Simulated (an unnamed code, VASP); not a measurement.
# One calculation of Rb3Mg, two programs

```xyz
4
Lattice="-3.2557 3.2557 6.2421 3.2557 -3.2557 6.2421 3.2557 3.2557 -6.2421" Properties=species:S:1:pos:R:3 pbc="T T T"
Rb    0.0000    0.0000    6.2421
Rb    0.0000    3.2557    3.1210
Rb    3.2557    0.0000    3.1210
Mg    0.0000    0.0000    0.0000
```

Alike in both runs: task single point; functional PBE; k mesh 5 × 5 × 5; occupations fermi-dirac, width 0.1 eV; no spin polarisation.

|  | VASP | unnamed code |
| --- | --- | --- |
| version | VASP 6.6.1 | unnamed code |
| potentials or method | VASP PAW PBE potentials, release 64 (Rb_sv, Mg), cutoff 520 eV | plane waves, PAW |
| valence electrons in the cell | 29 | 37 |

```tsv
	VASP	unnamed code	unnamed code less VASP
pressure (GPa)	-0.1	-0.1	0.00
```

VASP's potentials hold 29 valence electrons a cell and the unnamed code's 37, so a difference there can come from the potentials and not from the codes.
